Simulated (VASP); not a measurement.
**SiC: single point with r2SCAN**

System: SiC, a slab with vacuum.

```
C Si
1.0
     3.16200    0.00000    0.00000
    -1.58100    2.73837    0.00000
     0.00000    0.00000   28.00000
C Si
1 1
Direct
  0.33333 0.66667 0.51020
  0.66667 0.33333 0.48980
```

* Program: VASP 6.6.1
* Task: single point
* Functional: r2SCAN
* Potentials or basis: VASP PAW PBE potentials, release 64 (C, Si)
* Cutoff: 580 eV
* k mesh: 9 × 9 × 1
* Occupations: gaussian, width 0.02 eV
* Spin: no spin polarisation
* Dipole correction: yes
* Further INCAR settings: ALGO = Normal; EDIFF = 1e-06; NBANDS = 11

The largest force is 3.757 eV/Å. The band gap on the k mesh is 1.45 eV and the ionisation potential of the upper face is 6.38 eV.

Forces on the atoms (eV/Å):
```
C    0.000  0.000 -3.757
Si   0.000  0.000  3.757
```

Levels at points of the mesh, in eV from the valence-band top:
```tsv
k point	band 1	band 2	band 3	band 4	band 5	band 6	band 7	band 8
(0.00, 0.00, 0.00)	-13.66	-4.06	-0.42	-0.42	2.06	4.59	5.05	5.85
```

It took 3.2 min on 1 thread of Intel(R) Xeon(R) 6975P-C (Granite Rapids), with other jobs on the host, peak memory 0.46 GiB.

Caveat: the PAW data sets were made with another functional, which shifts forces and pressure a little.
